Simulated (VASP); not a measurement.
A run of VASP 6.6.1 is set up as follows.

INCAR

```
ALGO = Normal
EDIFF = 1E-6
ENCUT = 520
GGA = PE
ISIF = 2
ISMEAR = 0
LASPH = True
LCHARG = False
LREAL = Auto
LWAVE = False
NBANDS = 97
NELM = 80
PREC = Accurate
SIGMA = 0.1
```

The input KPOINTS:

```
k-points
0
Gamma
  2 2 2
```

POSCAR

```
Ba16O
1.0
   10.0400000000      0.0000000000      0.0000000000
    0.0000000000     10.0400000000      0.0000000000
    0.0000000000      0.0000000000     10.0400000000
Ba O
16 1
Direct
   -0.0002220120     -0.0031878486     -0.0060271912
    0.4997548805     -0.0014028884     -0.0108264940
   -0.0002179283      0.5008768924      0.0014046813
   -0.0002519920      0.0038570717      0.5035692231
    0.2474718127      0.2479864542      0.2409022908
    0.4997540837      0.5131622510      0.0129233068
    0.4997766932      0.0157515936      0.5162349602
    0.7520646414      0.2479886454      0.2408758964
   -0.0002495020      0.4941229084      0.4958833665
    0.2439302789      0.7539710159      0.2534661355
    0.2768942231      0.2506982072      0.7502056773
    0.4997790837      0.4901973108      0.4984221116
    0.7556053785      0.7539677291      0.2534366534
    0.7226155378      0.2507034861      0.7502304781
    0.2466257968      0.7408821713      0.7481725100
    0.7529121514      0.7408802789      0.7481972112
    0.4997579681      0.1888492032      0.6886490040
```

Potentials or basis: VASP PAW PBE potentials, release 64 (Ba_sv, O).

Command:

```bash
$ cat potpaw_PBE.64/Ba_sv/POTCAR potpaw_PBE.64/O/POTCAR > POTCAR
$ mpirun -np 1 vasp_std > vasp.out
```

**Question.** Estimate the pressure.

**Answer.** 0.3 GPa.

**Question.** Estimate the largest force.

**Answer.** 0.353 eV/Å.

Forces on the atoms (eV/Å):
```
Ba   0.000 -0.014 -0.006
Ba   0.000  0.002 -0.022
Ba   0.000  0.008  0.006
Ba   0.000  0.001  0.001
Ba   0.004 -0.004 -0.007
Ba   0.000  0.003  0.001
Ba   0.000 -0.185 -0.188
Ba  -0.004 -0.004 -0.006
Ba   0.000 -0.007 -0.011
Ba   0.020  0.006  0.006
Ba  -0.325  0.096  0.097
Ba   0.000 -0.023  0.002
Ba  -0.020  0.006  0.006
Ba   0.324  0.097  0.097
Ba   0.007 -0.006 -0.006
Ba  -0.008 -0.007 -0.006
O    0.000  0.031  0.037
```

Cost: the PBE single point behind this (17 atoms in its input) took 18 min (wall time) on one MPI rank of Intel Xeon Platinum 8559C (Emerald Rapids). The host was shared with other jobs.
